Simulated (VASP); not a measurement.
Wanted: the native input for a VASP 6.6.1 run.

```
Task                   : single point
Functional             : LDA
Potentials or basis    : VASP PAW LDA potentials, release 64 (Ti_sv, Re)
Cutoff                 : 600 eV
k mesh                 : 4 × 4 × 4
Occupations            : fermi-dirac, width 0.05 eV
Spin                   : no spin polarisation
Dipole correction      : no
Further INCAR settings : ALGO = Normal; EDIFF = 1e-06; NBANDS = 16
```

The structure of TiRe lies in POSCAR:

```
TiRe
1.0
    3.1180000000      0.0000000000      0.0000000000
    0.0000000000      3.1180000000      0.0000000000
    0.0000000000      0.0000000000      3.1180000000
Ti Re
1 1
Direct
    0.5030364426      0.5019192763      0.5011560680
   -0.0007805613     -0.0004933762     -0.0002971823
```

One way to write it, as run:

INCAR

```
PREC = Accurate
ENCUT = 600
EDIFF = 1E-6
ISMEAR = -1
SIGMA = 0.05
LREAL = F
LASPH = T
NELM = 120
ALGO = Normal
ISIF = 2
LWAVE = F
LCHARG = T
GGA = CA
LELF = T
LVHAR = T
NBANDS = 16
GGA_COMPAT = F
```

KPOINTS

```
Automatic mesh
0
Gamma
  4 4 4
```

Potentials or basis: VASP PAW LDA potentials, release 64 (Ti_sv, Re).

Run with:

```sh
$ cat potpaw_LDA.64/Ti_sv/POTCAR potpaw_LDA.64/Re/POTCAR > POTCAR
$ mpirun -np 1 vasp_std > vasp.out
```

Results of the run:

| Item | Value |
| --- | --- |
| Pressure | -13.5 GPa |
| Largest force | 0.156 eV/Å |
| Band gap on the k mesh | zero (an odd number of electrons rules out a gap without spin polarisation) |

Caveat: the k points lie up to 0.50 Å⁻¹ apart, too coarse for converged energies and pressures of a metal; spin-orbit coupling is left out, which moves the levels of the heavy elements.

Wall time 16 s on 1 thread of Intel Xeon 8481C (shared host), peak memory 0.16 GiB.
